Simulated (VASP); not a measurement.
A run of VASP 6.6.1 is set up as follows.

Contents of INCAR:

```
SYSTEM = ZnGe4
PREC = Accurate
ENCUT = 500
EDIFF = 1E-6
ISMEAR = 0
SIGMA = 0.2
LREAL = .FALSE.
LASPH = .TRUE.
NELM = 120
ALGO = Normal
ISIF = 2
LWAVE = .FALSE.
LCHARG = .FALSE.
GGA = PE
NBANDS = 42
GGA_COMPAT = .FALSE.
```

Contents of KPOINTS:

```
Automatic mesh
0
G
  4 4 3
  0 0 0
```

Contents of POSCAR:

```
ZnGe4
1.0
    5.5346177483      0.0000000000      0.0000000000
   -2.7673088742      4.7931195703      0.0000000000
    0.0000000000      0.0000000000      4.8139214185
Zn Ge
1 4
Direct
    0.0000000000      0.0000000000      0.0000000000
    0.5000000000      0.0000000000      0.0000000000
    0.0000000000      0.5000000000      0.0000000000
    0.5000000000      0.5000000000      0.0000000000
    0.0000000000      0.0000000000      0.5000000000
```

Potentials or basis: VASP PAW PBE potentials, release 64 (Zn, Ge_d).

The run is started by

```console
$ cat potpaw_PBE.64/Zn/POTCAR potpaw_PBE.64/Ge_d/POTCAR > POTCAR
$ mpirun -np 1 vasp_std > vasp.out
```

(1) Estimate the band gap on the k mesh.

(2) What does it give for the pressure?

## Answers

(1) zero (bands 34 and 35 overlap by 0.26 eV).

(2) 0.0 GPa.

Caveat: the k points lie up to 0.44 Å⁻¹ apart.

Timing: the PBE single point behind this (5 atoms in its input) needed 40 s (wall time) on one MPI rank of Intel Xeon (Emerald Rapids). The host was shared with other jobs, which can slow a run.
